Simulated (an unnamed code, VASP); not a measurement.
Sn3Se: VASP beside the unnamed code

INCAR

```
PREC = Accurate
ENCUT = 520
EDIFF = 1E-6
ISMEAR = 0
SIGMA = 0.15
LREAL = F
LASPH = T
NELM = 60
ALGO = Normal
ISIF = 2
LWAVE = F
LCHARG = F
GGA = PE
NBANDS = 32
```

File KPOINTS:

```
Automatic mesh
0
Gamma
  12 12 12
```

File POSCAR:

```
Sn3Se
1.0
    0.0000000000      3.7512539546      3.7512539546
    3.7279542406      0.0232997140      3.7279542406
    3.7279542406      3.7279542406      0.0232997140
Sn Se
3 1
Direct
    0.2500000000      0.2500000000      0.2500000000
    0.7500000000      0.7500000000      0.7500000000
    0.5000000000      0.5000000000      0.5000000000
    0.0000000000      0.0000000000      0.0000000000
```

Input for the unnamed code:

```yaml
crystal:
  lattice:
    - [0.0, 3.7512539546, 3.7512539546]
    - [3.7279542406, 0.023299714, 3.7279542406]
    - [3.7279542406, 3.7279542406, 0.023299714]
  atoms:
    - { symbol: Sn, position: [0.25, 0.25, 0.25] }
    - { symbol: Sn, position: [0.75, 0.75, 0.75] }
    - { symbol: Sn, position: [0.5, 0.5, 0.5] }
    - { symbol: Se, position: [0.0, 0.0, 0.0] }
basis:
  ecutwfc: 420
kpoints:
  mp_grid: { grid: [12, 12, 12] }
hamiltonian:
  xc: pbe
scf:
  occupations: { method: gaussian, width: 0.15 }
output:
  forces: true
  stress: true
  eigenvalues: true
```

Change from the starting cell: strain +0.0125 x Voigt [0, 0, 0, 1, 0, 0], atoms carried along.

Alike in both runs: task single point; functional PBE; k mesh 12 × 12 × 12; occupations gaussian, width 0.15 eV; no spin polarisation.

|  | VASP | unnamed code |
| --- | --- | --- |
| version | VASP 6.6.1 | unnamed code |
| potentials or method | VASP PAW PBE potentials, release 64 (Sn_d, Se) | scalar-relativistic, plane waves, PAW |
| plane-wave cutoff (eV) | 520 | 420 |
| valence electrons in the cell | 48 | 58 |

|  | VASP | unnamed code | unnamed code less VASP |
| --- | --- | --- | --- |
| gap on the k mesh at the Fermi level (eV) | none | none | - |
| pressure (GPa) | 0.1 | 0.1 | +0.01 |
| traceless stress, the component that is largest in VASP (GPa) | -0.13 | -0.13 | +0.001 |
| rms of the force components (eV/Å) | 0.012 | 0.012 | 0.0000 |

Atom by atom the forces differ by 0.000 eV/Å (rms over components). A gap of «none» marks a metal or a gap that the smearing closes. The functional is the same, so the differences come from potentials, cutoffs and numerics. VASP's potentials hold 48 valence electrons a cell and the unnamed code's 58, so a difference there can come from the potentials and not from the codes.

Cost of the runs:

|  | VASP | unnamed code |
| --- | --- | --- |
| wall time | not given | 68 s |
| run on | 1 core | 1 thread |
| processor | Intel Xeon Platinum 8488C (Sapphire Rapids) | Intel Xeon at 2.7 GHz |
| launch command | `mpirun -np 1 vasp_std > vasp.out` | `dft run input.yaml --threads 1 --pin off --max-ram 2560MiB --backend cpu --events-out ev --progress --plain --runs-dir out` |

Each time is that of a single run on a shared host, so it is rough. A run may also have computed things that aren't shown. The unnamed code was a development build.
